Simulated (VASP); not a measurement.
# InP: single point with LDA

System: InP, a slab with vacuum.

```
In P
1.0
     3.94600    0.00000    0.00000
    -1.97300    3.41734    0.00000
     0.00000    0.00000   28.00000
In P
1 1
Direct
  0.33333 0.66667 0.51020
  0.66667 0.33333 0.48980
```

```yaml
Program: VASP 6.6.1
Task: single point
Functional: LDA
Potentials_or_basis: VASP PAW LDA potentials, release 64 (In_d, P)
Cutoff: 400 eV
k_mesh: 9 × 9 × 1
Occupations: gaussian, width 0.02 eV
Spin: no spin polarisation
Dipole_correction: yes
Further_INCAR_settings: ALGO = Normal; EDIFF = 1e-06; NBANDS = 16; NELMDL = -8
```

```
Largest force          : 0.261 eV/Å
Band gap on the k mesh : 1.81 eV
```

Forces in eV/Å, atoms in the order of the input:
```
In   0.000  0.000  0.261
P    0.000  0.000 -0.261
```

Levels at points of the mesh, in eV from the valence-band top:
```tsv
k point	band 6	band 7	band 8	band 9	band 10	band 11	band 12	band 13
(0.00, 0.00, 0.00)	-10.88	-2.71	0.00	0.00	1.81	3.32	4.59	5.02
```

It took 82 s on 1 thread of Intel Xeon 8481C (shared host), peak memory 0.31 GiB.

Caveat: spin-orbit coupling is left out, which moves the levels of the heavy elements.
